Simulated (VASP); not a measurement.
BN:

```xyz
4
Lattice="2.5400 0.0000 0.0000 -1.2700 2.1997 0.0000 0.0000 0.0000 6.5980" Properties=species:S:1:pos:R:3 pbc="T T T"
B     0.0000    1.4665    1.6495
B     1.2700    0.7332    4.9485
N     0.0000    1.4665    4.9485
N     1.2700    0.7332    1.6495
```

* Program: VASP 6.6.1
* Task: relaxation of cell and atoms
* Functional: PBE
* Dispersion: D3(BJ)
* Potentials or basis: VASP PAW PBE potentials, release 64 (B, N)
* Cutoff: 600 eV
* k mesh: 9 × 9 × 4
* Occupations: gaussian, width 0.1 eV
* Spin: no spin polarisation

At the start: pressure -9.1 GPa; volume 9.22 Å³/atom.

Problem. How do energy, volume and symmetry change on relaxing?

Solution. Over 3 steps the energy falls by 10.6 meV/atom and the volume is 8.98 Å³/atom (-2.6 %); space group P6_3/mmc (No. 194, to 0.1 Å) before and after.

The path:
```
step  energy change (eV)  largest force (eV/Å)  pressure (GPa)  volume (Å³)
   1              0.0000                0.0000           -9.12        36.86
   2              0.1178                0.0000           20.25        34.12
   3             -0.0423                0.0000           -0.29        35.91
```

Final structure:
```yaml
crystal:
  lattice:
    - [2.50709, 0.00000, 0.00000]
    - [-1.25355, 2.17121, 0.00000]
    - [0.00000, 0.00000, 6.59715]
  atoms:
    - { symbol: B, position: [0.33333, 0.66667, 0.25000] }
    - { symbol: B, position: [0.66667, 0.33333, 0.75000] }
    - { symbol: N, position: [0.33333, 0.66667, 0.75000] }
    - { symbol: N, position: [0.66667, 0.33333, 0.25000] }
```

Cost: the PBE+D3(BJ) cell relaxation behind this (4 atoms in its input) needed 36 s (wall time) on one MPI rank of Intel Xeon 8481C. Launch command: `mpirun -np 1 vasp_std > vasp.out`. The host was shared with other jobs, which can slow a run.
